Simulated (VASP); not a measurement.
# Al2O3 (R-3c) in VASP: single point with LDA

Aim: the single point of Al2O3 with LDA.

Everything below comes from runs of VASP 6.6.1. Logs are shortened: lines on timing, memory, paths and dates and some standing lists are left out, and cuts for length are marked.

**What was measured.**

From “Multi-petahertz electron interference in Cr:Al2O3 solid-state material”, 2018, pmc:5906618, for a bulk crystal of Al2O3: band gap 8.7 eV (optical).

How close the calculation comes is told below.

**1. The cell of the first run**

The structure is trigonal, space group R-3c (No. 167). The conventional cell has a = 4.729 Å, b = 4.729 Å, c = 12.890 Å, α = 90.00°, β = 90.00°, γ = 120.00°. Within 2.4 Å of Al (site symmetry 3) lie 6 O at 1.84 to 1.95 Å. Within 2.4 Å of O (site symmetry 2) lie 4 Al at 1.84 to 1.95 Å.

**2. Single point, LDA**

Contents of INCAR:

```
PREC = Accurate
ENCUT = 600
EDIFF = 1E-6
ISMEAR = 0
SIGMA = 0.02
LREAL = False
LASPH = True
NELM = 120
ALGO = Normal
ISIF = 2
LWAVE = False
LCHARG = True
LELF = True
LVHAR = True
NBANDS = 35
GGA_COMPAT = False
```

Contents of KPOINTS:

```
Automatic mesh
0
Gamma
  6 6 6
```

Contents of POSCAR:

```
Al2O3
1.0
    2.3643538275      1.3650603188      4.2965513511
   -2.3643538275      1.3650603188      4.2965513511
    0.0000000000     -2.7301206376      4.2965513511
Al O
4 6
Direct
    0.3519823819      0.3519823819      0.3519823819
    0.1480176181      0.1480176181      0.1480176181
    0.6480176181      0.6480176181      0.6480176181
    0.8519823819      0.8519823819      0.8519823819
    0.5558334231      0.9441665769      0.2500000000
    0.2500000000      0.5558334231      0.9441665769
    0.9441665769      0.2500000000      0.5558334231
    0.4441665769      0.0558334231      0.7500000000
    0.7500000000      0.4441665769      0.0558334231
    0.0558334231      0.7500000000      0.4441665769
```

Potentials or basis: VASP PAW LDA potentials, release 64 (Al, O).

The run is started by

```
$ cat potpaw_LDA.64/Al/POTCAR potpaw_LDA.64/O/POTCAR > POTCAR
$ mpirun -np 1 vasp_std > vasp.out
```

OUTCAR:

```text
PREC = Accurate
   ENCUT = 600
   EDIFF = 1E-6
   ISMEAR = 0
   LREAL = False
   LASPH = True
   NELM = 120
   ISIF = 2

 ion  position               nearest neighbor table
   1  0.352  0.352  0.352-  10 1.84   8 1.84   9 1.84   5 1.95   7 1.95   6 1.95   2 2.63   3 2.77
                             3 2.77   3 2.77   2 3.20   2 3.20   2 3.20
   2  0.148  0.148  0.148-   9 1.84   8 1.84  10 1.84   5 1.95   7 1.95   6 1.95   1 2.63   4 2.77
                             4 2.77   4 2.77   1 3.20   1 3.20   1 3.20
   3  0.648  0.648  0.648-   7 1.84   5 1.84   6 1.84   8 1.95   9 1.95  10 1.95   4 2.63   1 2.77
                             1 2.77   1 2.77   4 3.20   4 3.20   4 3.20
   4  0.852  0.852  0.852-   6 1.84   5 1.84   7 1.84   8 1.95   9 1.95  10 1.95   3 2.63   2 2.77
                             2 2.77   2 2.77   3 3.20   3 3.20   3 3.20
   5  0.556  0.944  0.250-   3 1.84   4 1.84   1 1.95   2 1.95
   6  0.250  0.556  0.944-   4 1.84   3 1.84   1 1.95   2 1.95
   7  0.944  0.250  0.556-   3 1.84   4 1.84   1 1.95   2 1.95
   8  0.444  0.056  0.750-   1 1.84   2 1.84   3 1.95   4 1.95
   9  0.750  0.444  0.056-   2 1.84   1 1.84   3 1.95   4 1.95
  10  0.056  0.750  0.444-   1 1.84   2 1.84   3 1.95   4 1.95

  LATTYP: Found a trigonal (rhomboedric) cell.
 ALAT       =     5.0905709118
 COS(alpha) =     0.5685584657

  Lattice vectors:

 A1 = (   2.3643538275,   1.3650603188,   4.2965513511)
 A2 = (  -2.3643538275,   1.3650603188,   4.2965513511)
 A3 = (   0.0000000000,  -2.7301206376,   4.2965513511)

Analysis of symmetry for initial positions (statically):
=====================================================================
 Subroutine PRICEL returns:
 Original cell was already a primitive cell.

 Routine SETGRP: Setting up the symmetry group for a
 trigonal (rhombohedral) supercell.

 Subroutine GETGRP returns: Found 12 space group operations
 (whereof  6 operations were pure point group operations)
 out of a pool of 12 trial point group operations.

The static configuration has the point symmetry S_6 .
 The point group associated with its full space group is D_3d.

Analysis of symmetry for dynamics (positions and initial velocities):
=====================================================================
 Subroutine PRICEL returns:
 Original cell was already a primitive cell.

 Routine SETGRP: Setting up the symmetry group for a
 trigonal (rhombohedral) supercell.

 Subroutine GETGRP returns: Found 12 space group operations
 (whereof  6 operations were pure point group operations)
 out of a pool of 12 trial point group operations.

The dynamic configuration has the point symmetry S_6 .
 The point group associated with its full space group is D_3d.

 Subroutine INISYM returns: Found 12 space group operations
 (whereof  6 operations are pure point group operations),
 and found     1 'primitive' translations

----------------------------------------------------------------------------------------

                                     Primitive cell

  volume of cell :      83.2023

  direct lattice vectors                    reciprocal lattice vectors
     2.364353828  1.365060319  4.296551351     0.211474270  0.122094727  0.077581601
    -2.364353828  1.365060319  4.296551351    -0.211474270  0.122094727  0.077581601
     0.000000000 -2.730120638  4.296551351     0.000000000 -0.244189454  0.077581601

  length of vectors
     5.090570912  5.090570912  5.090570912     0.256217474  0.256217474  0.256217474

  position of ions in fractional coordinates (direct lattice)
     0.351982382  0.351982382  0.351982382
     0.148017618  0.148017618  0.148017618
     0.648017618  0.648017618  0.648017618
     0.851982382  0.851982382  0.851982382
     0.555833423  0.944166577  0.250000000
     0.250000000  0.555833423  0.944166577
     0.944166577  0.250000000  0.555833423
     0.444166577  0.055833423  0.750000000
     0.750000000  0.444166577  0.055833423
     0.055833423  0.750000000  0.444166577

  ion indices of the primitive-cell ions
   primitive index   ion index
                 1           1
                 2           2
                 3           3
                 4           4
                 5           5
                 6           6
                 7           7
                 8           8
                 9           9
                10          10

----------------------------------------------------------------------------------------

 KPOINTS: Automatic mesh

Automatic generation of k-mesh.
 Grid dimensions read from file:
 generate k-points for:    6    6    6

 Generating k-lattice:

  Cartesian coordinates                     Fractional coordinates (reciprocal lattice)
     0.035245712  0.020349121  0.012930267     0.166666667 -0.000000000 -0.000000000
    -0.035245712  0.020349121  0.012930267    -0.000000000  0.166666667 -0.000000000
     0.000000000 -0.040698242  0.012930267    -0.000000000 -0.000000000  0.166666667

  Length of vectors
     0.042702912  0.042702912  0.042702912

  Shift w.r.t. Gamma in fractional coordinates (k-lattice)
     0.000000000  0.000000000  0.000000000

 Subroutine IBZKPT returns following result:
 ===========================================

 Found     32 irreducible k-points:

 Following reciprocal coordinates:
            Coordinates               Weight
  0.000000  0.000000  0.000000      1.000000
  0.166667  0.000000 -0.000000      6.000000
  0.333333  0.000000 -0.000000      6.000000
  0.500000  0.000000 -0.000000      3.000000
  0.166667  0.166667 -0.000000      6.000000
  0.333333  0.166667 -0.000000     12.000000
[... 16 lines left out ...]
  0.500000  0.500000  0.166667      6.000000
 -0.333333  0.500000  0.166667     12.000000
 [... further k-points ...]
   k-points           NKPTS =     32   k-points in BZ     NKDIM =     32   number of bands    NBANDS=     35
   number of dos      NEDOS =    301   number of ions     NIONS =     10
   total plane-waves  NPLWV =  74088
   dimension x,y,z NGX =    42 NGY =   42 NGZ =   42
   dimension x,y,z NGXF=    84 NGYF=   84 NGZF=   84
   ions per type =               4   6
   NGX,Y,Z   is equivalent  to a cutoff of  13.72, 13.72, 13.72 a.u.
   NGXF,Y,Z  is equivalent  to a cutoff of  27.43, 27.43, 27.43 a.u.
 SYSTEM =  unknown system
   PREC   = accura    normal or accurate (medium, high low for compatibility)
   ISTART =      0    job   : 0-new  1-cont  2-samecut
   ICHARG =      2    charge: 1-file 2-atom 10-const
   ISPIN  =      1    spin polarized calculation?
   LNONCOLLINEAR =      F non collinear calculations
   LSORBIT =      F    spin-orbit coupling
   LASPH  =      T    aspherical Exc in radial PAW
   ENCUT  =  600.0 eV  44.10 Ry    6.64 a.u.  10.17 10.17 10.17*2*pi/ulx,y,z
   NELM   =    120;   NELMIN=  2; NELMDL= -5     # of ELM steps
   EDIFF  = 0.1E-05   stopping-criterion for ELM
   LREAL  =      F    real-space projection
   EDIFFG = 0.1E-04   stopping-criterion for IOM
   NSW    =      0    number of steps for IOM
   IBRION =     -1    ionic relax: 0-MD 1-quasi-New 2-CG
   NFREE  =      0    steps in history (QN), initial steepest desc. (CG)
   ISIF   =      2    stress and relaxation
   ISYM   =      2    0-nonsym 1-usesym 2-fastsym
   POTIM  = 0.5000    time-step for ionic-motion
   TEBEG  =    0.0;   TEEND  =   0.0 temperature during run
   PSTRESS=    0.0 pullay stress
   NELECT =      48.0000    total number of electrons
   NUPDOWN=      -1.0000    fix difference up-down
   EMIN   =  10.00;   EMAX   =-10.00  energy-range for DOS
   EFERMI =   0.00;   METHOD = LEGACY
   ISMEAR =     0;   SIGMA  =   0.02  broadening in eV -4-tet -1-fermi 0-gaus
   EFERMI_NEDOS =   21; number of points for ismear=-14 and -15
   IALGO  =     38    algorithm
   IMIX   =      4    mixing-type and parameters
     AMIX     =   0.40;   BMIX     =  1.00
     AMIX_MAG =   1.60;   BMIX_MAG =  1.00
  volume/ion in A,a.u.               =       8.32        56.15
  Fermi-wavevector in a.u.,A,eV,Ry     =   1.362835  2.575385 25.270375  1.857320
  Thomas-Fermi vector in A             =   2.489291
   LORBIT       =      0    0 simple, 1 ext, 2 COOP (PROOUT), +10 PAW based schemes
   GGA     = CA    functional components
   LHFCALC =     F    Hartree Fock is set to
   AEXX    =    0.0000 exact exchange contribution
   IVDW    =     0    specifies the selected vdW correction
   LEPSILON=     F    determine dielectric tensor
   LRPA    =     F    only Hartree local field effects (RPA)
 non-spin polarized calculation
 Gauss-broadening in eV      SIGMA  =   0.02
  energy-cutoff  :      600.00
  volume of cell :       83.20
 maximum number of plane-waves:      2799
 NGX is ok and might be reduce to    42

 number of electron      48.0000003 magnetization

 Free energy of the ion-electron system (eV)
  ---------------------------------------------------
  ext. energy  EPLUGINS =         0.00000000
  ---------------------------------------------------
  free energy    TOTEN  =       -83.12601052 eV

  energy without entropy =      -83.12601052  energy(sigma->0) =      -83.12601052

 E-fermi :   6.1530     XC(G=0): -12.2703

 val. band max:        6.0683972250   @ k =   0.0000   0.0000   0.0000
 cond. band min:      12.5150929108   @ k =   0.0000   0.0000   0.0000
 fundamental gap:      6.4466956859
 Fermi energy:         6.1529524492

 k-point     1 :       0.0000    0.0000    0.0000
  band No.  band energies     occupation
      1     -13.1221      2.00000
      2     -10.6027      2.00000
      3     -10.2964      2.00000
      4     -10.2964      2.00000
      5      -9.9537      2.00000
      6      -9.9537      2.00000
[... 27 lines left out ...]
     34      19.8289      0.00000
     35      20.6592      0.00000
[... 843 lines left out ...]
      5     -10.1583      2.00000
      6      -9.9288      2.00000
[... 27 lines left out ...]
     34      19.3882      0.00000
     35      19.5868      0.00000

 [... further k-points ...]

------------------------ aborting loop because EDIFF is reached ----------------------------------------

  FORCE on cell =-STRESS in cart. coord.  units (eV):
  Direction    XX          YY          ZZ          XY          YZ          ZX
  --------------------------------------------------------------------------------------
  -------------------------------------------------------------------------------------
  Total        0.3019317      0.3019317      0.2139341      0.0000000     -0.0000000      0.0000000
  in kB        5.8141163      5.8141163      4.1195998      0.0000000     -0.0000000      0.0000000
  external PRESSURE =       5.2492775 kB  Pullay stress =       0.0000000 kB

 VOLUME and BASIS-vectors are now :
 -----------------------------------------------------------------------------
  energy-cutoff  :      600.00
  volume of cell :       83.20
      direct lattice vectors                 reciprocal lattice vectors
     2.364353828  1.365060319  4.296551351     0.211474270  0.122094727  0.077581601
    -2.364353828  1.365060319  4.296551351    -0.211474270  0.122094727  0.077581601
     0.000000000 -2.730120638  4.296551351     0.000000000 -0.244189454  0.077581601

 POSITION                                       TOTAL-FORCE (eV/Angst)
 -----------------------------------------------------------------------------------
      0.00000      0.00000      4.53693        -0.000000     -0.000000     -0.001602
      0.00000      0.00000      1.90790        -0.000000     -0.000000      0.001602
      0.00000      0.00000      8.35272        -0.000000     -0.000000      0.001602
      0.00000      0.00000     10.98176        -0.000000     -0.000000     -0.001602
     -0.91816      1.36506      7.51896        -0.005823     -0.000000     -0.000000
     -0.72310     -1.47768      7.51896         0.002912     -0.005043     -0.000000
      1.64126      0.11262      7.51896         0.002912      0.005043     -0.000000
      0.91816     -1.36506      5.37069         0.005823     -0.000000      0.000000
      0.72310      1.47768      5.37069        -0.002912      0.005043     -0.000000
     -1.64126     -0.11262      5.37069        -0.002912     -0.005043     -0.000000
 -----------------------------------------------------------------------------------
    total drift:                               -0.000000      0.000000     -0.000000

  FREE ENERGIE OF THE ION-ELECTRON SYSTEM (eV)
  ---------------------------------------------------
  free  energy   TOTEN  =       -83.1260105175 eV

  energy  without entropy=      -83.1260105175  energy(sigma->0) =      -83.12601052
```

It took 2.6 min on 1 thread of Intel Xeon (Emerald Rapids), shared host; peak memory 0.24 GiB.

Results:

| Quantity | Value |
| --- | --- |
| Free energy | -83.1260 eV |
| Pressure | 0.5 GPa |
| Largest force | 0.006 eV/Å |
| Band gap on the k mesh | 6.45 eV |

Forces in eV/Å, atoms in the order of the input:
```
Al   0.000  0.000 -0.002
Al   0.000  0.000  0.002
Al   0.000  0.000  0.002
Al   0.000  0.000 -0.002
O   -0.006  0.000  0.000
O    0.003 -0.005  0.000
O    0.003  0.005  0.000
O    0.006  0.000  0.000
O   -0.003  0.005  0.000
O   -0.003 -0.005  0.000
```

Stress tensor (GPa, compression positive):
```
0.58 0.00 0.00
0.00 0.58 0.00
0.00 0.00 0.41
```

Levels at points of the mesh, in eV from the valence-band top:
| k point | band 20 | band 21 | band 22 | band 23 | band 24 | band 25 | band 26 | band 27 | band 28 | band 29 |
| --- | --- | --- | --- | --- | --- | --- | --- | --- | --- | --- |
| (0.00, 0.00, 0.00) | -0.52 | -0.52 | -0.04 | -0.04 | 0.00 | 6.45 | 9.10 | 10.80 | 11.55 | 11.55 |
| (0.50, 0.00, 0.00) | -1.35 | -0.95 | -0.95 | -0.29 | -0.29 | 9.48 | 9.48 | 9.76 | 9.76 | 11.63 |
| (0.50, 0.50, 0.00) | -1.34 | -1.06 | -0.95 | -0.78 | -0.26 | 9.46 | 9.86 | 9.98 | 10.48 | 11.10 |
| (0.50, 0.50, 0.50) | -2.09 | -0.39 | -0.39 | -0.39 | -0.39 | 8.77 | 8.77 | 11.02 | 11.02 | 12.56 |

**3. Comparison with measurements**

Step 2. A measured gap of Al2O3 is 8.7 eV (optical; quoted in “Multi-petahertz electron interference in Cr:Al2O3 solid-state material”, 2018, pmc:5906618); the calculated 6.45 eV misses it by -2.25 eV. The value is that of LDA on a finite k mesh, which can miss the band edges, without temperature or zero-point motion. Semilocal functionals fall short of measured gaps as a rule.
